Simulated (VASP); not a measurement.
# SnGe7 (Amm2) in VASP: a series of runs

SnGe7 is run at these levels: PBEsol; tasks: relaxation of cell and atoms.

Everything below comes from runs of VASP 6.6.1. Logs are shortened: lines on timing, memory, paths and dates and some standing lists are left out, and cuts for length are marked.

## Step 1: The cell of the first run

The structure is orthorhombic, space group Amm2 (No. 38). Conventional cell: a = 4.087 Å, b = 8.196 Å, c = 11.608 Å, α = 90.00°, β = 90.00°, γ = 90.00°. Ge (site symmetry mm2) has 4 Ge at 2.51 to 2.52 Å within 3.3 Å. Within 3.3 Å of Ge (site symmetry m) lie 3 Ge at 2.47 to 2.48 Å and 1 Sn at 2.60 Å. Within 3.2 Å of Ge (site symmetry mm2) lie 2 Ge at 2.45 Å and 2 Sn at 2.58 Å. Ge (site symmetry mm2) has 4 Ge at 2.47 to 2.51 Å within 3.3 Å. Within 3.2 Å of Ge (site symmetry m) lie 4 Ge at 2.45 to 2.52 Å. Sn (site symmetry mm2) has 4 Ge at 2.58 to 2.60 Å within 3.4 Å.

## Step 2: Relaxation of cell and atoms, PBEsol

The input, INCAR:

```
SYSTEM = SnGe7
PREC = Accurate
ENCUT = 600
EDIFF = 1E-6
ISMEAR = 0
SIGMA = 0.1
LREAL = Auto
LASPH = .True.
NELM = 100
ALGO = Normal
ISIF = 3
LWAVE = .False.
LCHARG = .False.
GGA = PS
IBRION = 2
NSW = 100
EDIFFG = -0.005
LUSENCCL = .False.
```

The input, KPOINTS:

```
Automatic mesh
0
Gamma
  6 6 6
  0 0 0
```

The input, POSCAR:

```
SnGe7
1.0
   -0.0074411318      5.7877207433      5.8038231445
    5.7877207433     -0.0074411318      5.8038231445
    5.7802796116      5.7802796116      0.0000000000
Ge Sn
14 2
Direct
    0.0006444155      0.0006444155     -0.0006444155
    0.0006444155      0.0006444155      0.4993555845
    0.0130690426      0.4952474779     -0.0041582603
    0.0130690426      0.4952474779      0.4958417397
    0.4952474779      0.0130690426     -0.0041582603
    0.4952474779      0.0130690426      0.4958417397
    0.4900230627      0.4900230627      0.0099769373
    0.4900230627      0.4900230627      0.5099769373
    0.1257851381      0.1257851381      0.1242148619
    0.1257851381      0.1257851381      0.6242148619
    0.1250535380      0.6249769720      0.1249847450
    0.1250535380      0.6249769720      0.6249847450
    0.6249769720      0.1250535380      0.1249847450
    0.6249769720      0.1250535380      0.6249847450
    0.6252003532      0.6252003532      0.1247996468
    0.6252003532      0.6252003532      0.6247996468
```

Potentials or basis: VASP PAW PBE potentials, release 64 (Ge_d, Sn_d).

Started as:

```bash
cat potpaw_PBE.64/Ge_d/POTCAR potpaw_PBE.64/Sn_d/POTCAR > POTCAR
mpirun -np 1 vasp_std > vasp.out
```

OUTCAR:

```text
SYSTEM = SnGe7
   PREC = Accurate
   ENCUT = 600
   EDIFF = 1E-6
   ISMEAR = 0
   LREAL = Auto
   LASPH = .True.
   NELM = 100
   ISIF = 3
   GGA = PS
   IBRION = 2
   NSW = 100
   EDIFFG = -0.005

 ion  position               nearest neighbor table
   1  0.001  0.001  0.999-   9 2.51  10 2.51  11 2.52  13 2.52
   2  0.001  0.001  0.499-  10 2.51   9 2.51  12 2.52  14 2.52
   3  0.013  0.495  0.996-   9 2.47  12 2.48  11 2.48  15 2.60
   4  0.013  0.495  0.496-  10 2.47  11 2.48  12 2.48  16 2.60
   5  0.495  0.013  0.996-   9 2.47  14 2.48  13 2.48  15 2.60
   6  0.495  0.013  0.496-  10 2.47  13 2.48  14 2.48  16 2.60
[... 8 lines left out ...]
  15  0.625  0.625  0.125-   7 2.58   8 2.58   3 2.60   5 2.60
  16  0.625  0.625  0.625-   8 2.58   7 2.58   4 2.60   6 2.60

  LATTYP: Found a body centered orthorhombic cell.
 ALAT       =     8.1745498210
 B/A-ratio  =     1.0025746615
 C/A-ratio  =     1.4199737653

  Lattice vectors:

 A1 = (  -5.7877207434,   0.0074411317,   5.8038231445)
 A2 = (   5.7877207433,  -0.0074411318,   5.8038231445)
 A3 = (  -0.0074411317,   5.7877207434,  -5.8038231445)

Analysis of symmetry for initial positions (statically):
=====================================================================
 Subroutine PRICEL returns following result:

  LATTYP: Found a base centered orthorhombic cell.
 ALAT       =     8.1955965199
 B/A-ratio  =     1.4163272022
 C/A-ratio  =     0.4987159752

  Lattice vectors:

 A1 = (  -2.8975809375,   2.8975809376,  -5.8038231445)
 A2 = (  -2.8975809376,   2.8975809375,   5.8038231445)
 A3 = (   2.8901398058,   2.8901398058,   0.0000000000)

   2 primitive cells build up your supercell.

 Routine SETGRP: Setting up the symmetry group for a
 body centered orthorhombic supercell.

 Subroutine GETGRP returns: Found  4 space group operations
 (whereof  4 operations were pure point group operations)
 out of a pool of  8 trial point group operations.

The static configuration has the point symmetry C_2v.

Analysis of symmetry for dynamics (positions and initial velocities):
=====================================================================
 Subroutine PRICEL returns following result:

  LATTYP: Found a base centered orthorhombic cell.
 ALAT       =     8.1955965199
 B/A-ratio  =     1.4163272022
 C/A-ratio  =     0.4987159752

  Lattice vectors:

 A1 = (  -2.8975809375,   2.8975809376,  -5.8038231445)
 A2 = (  -2.8975809376,   2.8975809375,   5.8038231445)
 A3 = (   2.8901398058,   2.8901398058,   0.0000000000)

   2 primitive cells build up your supercell.

 Routine SETGRP: Setting up the symmetry group for a
 body centered orthorhombic supercell.

 Subroutine GETGRP returns: Found  4 space group operations
 (whereof  4 operations were pure point group operations)
 out of a pool of  8 trial point group operations.

The dynamic configuration has the point symmetry C_2v.

 Subroutine INISYM returns: Found  4 space group operations
 (whereof  4 operations are pure point group operations),
 and found     2 'primitive' translations

----------------------------------------------------------------------------------------

                                     Primitive cell

  volume of cell :     194.4145

  direct lattice vectors                    reciprocal lattice vectors
    -2.897580938  2.897580938 -5.803823144    -0.086278867  0.086278867 -0.086150110
    -2.897580938  2.897580938  5.803823144    -0.086278867  0.086278867  0.086150110
     2.890139806  2.890139806  0.000000000     0.173002012  0.173002012  0.000000000

  length of vectors
     7.104668442  7.104668442  4.087274911     0.149365080  0.149365080  0.244661791

  position of ions in fractional coordinates (direct lattice)
     0.999355585  0.000644415  0.000000000
     0.504752522  0.013069043  0.500000000
     0.986930957  0.495247478  0.500000000
     0.509976937  0.490023063  0.000000000
     0.874214862  0.125785138  0.500000000
     0.375023028  0.125053538  0.000000000
     0.874946462  0.624976972  0.000000000
     0.374799647  0.625200353  0.500000000

  ion indices of the primitive-cell ions
   primitive index   ion index
                 1           1
                 2           3
[... 71 lines left out ...]
   ICHARG =      2    charge: 1-file 2-atom 10-const
   ISPIN  =      1    spin polarized calculation?
   LNONCOLLINEAR =      F non collinear calculations
   LSORBIT =      F    spin-orbit coupling
   LASPH  =      T    aspherical Exc in radial PAW
   ENCUT  =  600.0 eV  44.10 Ry    6.64 a.u.  16.37 16.37 16.33*2*pi/ulx,y,z
   NELM   =    100;   NELMIN=  2; NELMDL= -5     # of ELM steps
   EDIFF  = 0.1E-05   stopping-criterion for ELM
   LREAL  =      T    real-space projection
   EDIFFG = -.5E-02   stopping-criterion for IOM
   NSW    =    100    number of steps for IOM
   IBRION =      2    ionic relax: 0-MD 1-quasi-New 2-CG
   NFREE  =      1    steps in history (QN), initial steepest desc. (CG)
   ISIF   =      3    stress and relaxation
   ISYM   =      2    0-nonsym 1-usesym 2-fastsym
   POTIM  = 0.5000    time-step for ionic-motion
   TEBEG  =    0.0;   TEEND  =   0.0 temperature during run
   PSTRESS=    0.0 pullay stress
   NELECT =     224.0000    total number of electrons
   NUPDOWN=      -1.0000    fix difference up-down
   EMIN   =  10.00;   EMAX   =-10.00  energy-range for DOS
   EFERMI =   0.00;   METHOD = LEGACY
   ISMEAR =     0;   SIGMA  =   0.10  broadening in eV -4-tet -1-fermi 0-gaus
   EFERMI_NEDOS =   21; number of points for ismear=-14 and -15
   IALGO  =     38    algorithm
   IMIX   =      4    mixing-type and parameters
     AMIX     =   0.40;   BMIX     =  1.00
     AMIX_MAG =   1.60;   BMIX_MAG =  1.00
  volume/ion in A,a.u.               =      24.30       164.00
  Fermi-wavevector in a.u.,A,eV,Ry     =   1.362191  2.574168 25.246482  1.855564
  Thomas-Fermi vector in A             =   2.488702
   LORBIT       =      0    0 simple, 1 ext, 2 COOP (PROOUT), +10 PAW based schemes
   GGA     = PS    functional components
   LHFCALC =     F    Hartree Fock is set to
   AEXX    =    0.0000 exact exchange contribution
   IVDW    =     0    specifies the selected vdW correction
   LEPSILON=     F    determine dielectric tensor
   LRPA    =     F    only Hartree local field effects (RPA)
 conjugate gradient relaxation of ions
 non-spin polarized calculation
 Gauss-broadening in eV      SIGMA  =   0.10
  energy-cutoff  :      600.00
  volume of cell :      388.83
 maximum number of plane-waves:     13004
 NGX is ok and might be reduce to    70
   NGX = 33   NGY = 33   NGZ = 33

--------------------------------------- Ionic step        1  -------------------------------------------

 number of electron     224.0000058 magnetization

 Free energy of the ion-electron system (eV)
  ---------------------------------------------------
  ext. energy  EPLUGINS =         0.00000000
  ---------------------------------------------------
  free energy    TOTEN  =       -77.06584785 eV

  energy without entropy =      -77.05871928  energy(sigma->0) =      -77.06228356

------------------------ aborting loop because EDIFF is reached ----------------------------------------

  FORCE on cell =-STRESS in cart. coord.  units (eV):
  Direction    XX          YY          ZZ          XY          YZ          ZX
  --------------------------------------------------------------------------------------
  -------------------------------------------------------------------------------------
  Total       -0.1284799     -0.1284799     -0.2485076      0.0022164      0.0000000      0.0000000
  in kB       -0.5294039     -0.5294039     -1.0239803      0.0091326      0.0000000      0.0000000
  external PRESSURE =      -0.6942627 kB  Pullay stress =       0.0000000 kB

 VOLUME and BASIS-vectors are now :
 -----------------------------------------------------------------------------
  energy-cutoff  :      600.00
  volume of cell :      388.83
      direct lattice vectors                 reciprocal lattice vectors
    -0.007441132  5.787720743  5.803823144    -0.086278867  0.086278867  0.086150110
     5.787720743 -0.007441132  5.803823144     0.086278867 -0.086278867  0.086150110
     5.780279612  5.780279612  0.000000000     0.086501006  0.086501006 -0.086150110

 POSITION                                       TOTAL-FORCE (eV/Angst)
 -----------------------------------------------------------------------------------
      5.78028      5.78028      0.00748        -0.000000     -0.000000      0.004561
      2.89014      2.89014      0.00748        -0.000000     -0.000000      0.004561
      8.62250      5.82820      2.95018         0.000043     -0.000043      0.007983
      5.73236      2.93806      2.95018         0.000043     -0.000043      0.007983
      5.82820      8.62250      2.95018        -0.000043      0.000043      0.007983
      2.93806      5.73236      2.95018        -0.000043      0.000043      0.007983
[... 8 lines left out ...]
      4.33521      4.33521      7.25710         0.000000      0.000000     -0.014484
      7.22535      7.22535      7.25710         0.000000      0.000000     -0.014484
 -----------------------------------------------------------------------------------
    total drift:                               -0.000003     -0.000003      0.011198

  FREE ENERGIE OF THE ION-ELECTRON SYSTEM (eV)
  ---------------------------------------------------
  free  energy   TOTEN  =       -77.0658478468 eV

  energy  without entropy=      -77.0587192786  energy(sigma->0) =      -77.06228356

--------------------------------------- Ionic step        2  -------------------------------------------

 number of electron     224.0000059 magnetization

 Free energy of the ion-electron system (eV)
  ---------------------------------------------------
  ext. energy  EPLUGINS =         0.00000000
  ---------------------------------------------------
  free energy    TOTEN  =       -77.06591371 eV

  energy without entropy =      -77.05880859  energy(sigma->0) =      -77.06236115

 E-fermi :   4.8775     XC(G=0):  -9.9191

 val. band max:        4.8756335867   @ k =   0.0000   0.0000   0.1667
 cond. band min:       4.8829376182   @ k =   0.1667   0.0000   0.0000
 fundamental gap:      0.0073040316
 Fermi energy:         4.8774992630

 k-point     1 :       0.0000    0.0000    0.0000
  band No.  band energies     occupation
      1     -19.9714      2.00000
      2     -19.9673      2.00000
      3     -19.9590      2.00000
      4     -19.9542      2.00000
      5     -19.9490      2.00000
      6     -19.9457      2.00000
[... 3037 lines left out ...]
    123       8.3125      0.00000
    124       8.5027      0.00000

 [... further k-points ...]

 [bands above 124 left out]

------------------------ aborting loop because EDIFF is reached ----------------------------------------

  FORCE on cell =-STRESS in cart. coord.  units (eV):
  Direction    XX          YY          ZZ          XY          YZ          ZX
  --------------------------------------------------------------------------------------
  -------------------------------------------------------------------------------------
  Total       -0.0085054     -0.0085054     -0.0657150      0.0655740      0.0000000      0.0000000
  in kB       -0.0351003     -0.0351003     -0.2711930      0.2706113      0.0000000      0.0000000
  external PRESSURE =      -0.1137979 kB  Pullay stress =       0.0000000 kB

 VOLUME and BASIS-vectors are now :
 -----------------------------------------------------------------------------
  energy-cutoff  :      600.00
  volume of cell :      388.24
      direct lattice vectors                 reciprocal lattice vectors
    -0.007399572  5.785478599  5.799474389    -0.086312880  0.086312880  0.086214710
     5.785478599 -0.007399572  5.799474389     0.086312880 -0.086312880  0.086214710
     5.778079028  5.778079028  0.000000000     0.086533950  0.086533950 -0.086214710

 POSITION                                       TOTAL-FORCE (eV/Angst)
 -----------------------------------------------------------------------------------
      5.77808      5.77808      0.00769         0.000000      0.000000     -0.002083
      2.88904      2.88904      0.00769         0.000000      0.000000     -0.002083
      8.61920      5.82600      2.94835         0.000184     -0.000184      0.000338
      5.73016      2.93696      2.94835         0.000184     -0.000184      0.000338
      5.82600      8.61920      2.94835        -0.000184      0.000184      0.000338
      2.93696      5.73016      2.94835        -0.000184      0.000184      0.000338
[... 8 lines left out ...]
      4.33356      4.33356      7.25097         0.000000      0.000000     -0.001044
      7.22260      7.22260      7.25097         0.000000      0.000000     -0.001044
 -----------------------------------------------------------------------------------
    total drift:                               -0.000003     -0.000003      0.008966

  FREE ENERGIE OF THE ION-ELECTRON SYSTEM (eV)
  ---------------------------------------------------
  free  energy   TOTEN  =       -77.0659137094 eV

  energy  without entropy=      -77.0588085950  energy(sigma->0) =      -77.06236115

 reached required accuracy - stopping structural energy minimisation
```

It took 15 min on 1 × NVIDIA H100 80GB with 1 thread of Intel Xeon Platinum 8481C at 2.70GHz (Sapphire Rapids), shared host; peak memory 2.7 GiB.

Results:

| Quantity | Value |
| --- | --- |
| Free energy | -77.0659 eV |
| Relaxed volume | 24.26 Å³/atom |
| Relaxed cell | a = 8.192 Å, b = 8.192 Å, c = 8.171 Å, α = 60.08°, β = 60.08°, γ = 60.00° |
| Space group after relaxing (to 0.1 Å) | Amm2 (No. 38) |
| Energy gained by relaxing | 0.0 meV/atom |
| Ionic steps | 2 |
| Pressure after relaxing | 0.0 GPa |
| Band gap on the k mesh | zero (filled and empty bands touch) |

Forces on the atoms (eV/Å):
```
Ge   0.000  0.000 -0.002
Ge   0.000  0.000 -0.002
Ge   0.000  0.000  0.000
Ge   0.000  0.000  0.000
Ge   0.000  0.000  0.000
Ge   0.000  0.000  0.000
Ge   0.000  0.000  0.001
Ge   0.000  0.000  0.001
Ge   0.000  0.000  0.001
Ge   0.000  0.000  0.001
Ge   0.000  0.000  0.001
Ge   0.000  0.000  0.001
Ge   0.000  0.000  0.001
Ge   0.000  0.000  0.001
Sn   0.000  0.000 -0.001
Sn   0.000  0.000 -0.001
```

Final structure:
```
Ge Sn
1.0
    -0.00740    5.78548    5.79947
     5.78548   -0.00740    5.79947
     5.77808    5.77808    0.00000
Ge Sn
14 2
Direct
  0.00066 0.00066 0.99934
  0.00066 0.00066 0.49934
  0.01310 0.49528 0.99581
  0.01310 0.49528 0.49581
  0.49528 0.01310 0.99581
  0.49528 0.01310 0.49581
  0.49009 0.49009 0.00991
  0.49009 0.49009 0.50991
  0.12578 0.12578 0.12422
  0.12578 0.12578 0.62422
  0.12503 0.62492 0.12503
  0.12503 0.62492 0.62503
  0.62492 0.12503 0.12503
  0.62492 0.12503 0.62503
  0.62514 0.62514 0.12486
  0.62514 0.62514 0.62486
```

Levels at points of the mesh, in eV from the Fermi level:
| k point | band 109 | band 110 | band 111 | band 112 | band 113 | band 114 | band 115 | band 116 |
| --- | --- | --- | --- | --- | --- | --- | --- | --- |
| (0.00, 0.00, 0.00) | -1.10 | -0.62 | -0.20 | -0.15 | 0.05 | 0.06 | 0.14 | 0.16 |
| (0.50, 0.00, 0.00) | -1.02 | -1.00 | -0.64 | -0.50 | 0.16 | 0.73 | 1.11 | 1.13 |
| (0.50, 0.50, 0.00) | -1.63 | -1.60 | -1.23 | -1.02 | 0.88 | 0.97 | 1.54 | 1.58 |
| (0.00, 0.00, 0.50) | -0.79 | -0.79 | -0.78 | -0.78 | 0.41 | 0.41 | 1.25 | 1.25 |
| (0.50, 0.00, 0.50) | -1.43 | -1.43 | -1.29 | -1.29 | 0.92 | 0.92 | 1.73 | 1.73 |

Caveat: semilocal functionals underestimate gaps, so a narrow gap can read as zero; the PAW data sets were made with another functional, which shifts forces and pressure a little; spin-orbit coupling is left out, which moves the levels of the heavy elements.

[end of part 1 of 2]
